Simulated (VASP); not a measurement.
## Si2P: single point with PBE

Crystal: Si2P.

```
Si P
1.0
     3.15723    0.00000    0.00000
     0.00000    3.15723    0.00000
     0.00000    0.00000    4.95666
Si P
2 1
Cartesian
  0.0000 0.0000 3.6971
  0.0000 0.0000 1.2596
  1.5786 1.5786 0.0000
```

The cell was generated, and may not be a known phase.

```
Program                : VASP 6.6.1
Task                   : single point
Functional             : PBE
Potentials or basis    : VASP PAW PBE potentials, release 64 (Si, P)
Cutoff                 : 520 eV
k mesh                 : 14 × 14 × 10
Occupations            : gaussian, width 0.1 eV
Spin                   : no spin polarisation
Dipole correction      : no
Further INCAR settings : ALGO = Normal; EDIFF = 1e-06; NBANDS = 14
```

* Pressure: -0.1 GPa
* Largest force: 0.008 eV/Å
* Band gap on the k mesh: zero (an odd number of electrons rules out a gap without spin polarisation)

Forces on the atoms (eV/Å):
```
Si   0.000  0.000  0.008
Si   0.000  0.000 -0.008
P    0.000  0.000  0.000
```

Levels at points of the mesh, in eV from the Fermi level:
```tsv
k point	band 2	band 3	band 4	band 5	band 6	band 7	band 8	band 9	band 10	band 11
(0.00, 0.00, 0.00)	-8.29	-7.53	-2.34	-2.34	-0.98	2.17	4.12	4.23	4.23	5.59
(0.50, 0.00, 0.00)	-11.32	-5.24	-4.86	-4.76	-1.51	0.18	1.65	3.46	4.52	6.43
(0.50, 0.50, 0.00)	-8.35	-7.30	-7.30	-3.28	-2.01	-1.66	-0.92	-0.92	1.03	1.03
(0.00, 0.00, 0.50)	-10.80	-2.37	-2.14	-2.14	-1.67	0.22	2.37	2.37	2.61	5.83
(0.50, 0.00, 0.50)	-10.72	-8.32	-6.14	0.24	1.14	2.14	2.22	2.77	2.79	3.65
(0.50, 0.50, 0.50)	-7.42	-7.02	-7.02	-6.23	-2.96	-2.96	-2.63	3.84	4.59	6.12
```

It took 57 s on 1 thread of AMD EPYC 7R13 (shared host), peak memory 0.25 GiB.

Caveat: an odd number of electrons without spin polarisation forces a metal; a magnetic or distorted state may lie lower.
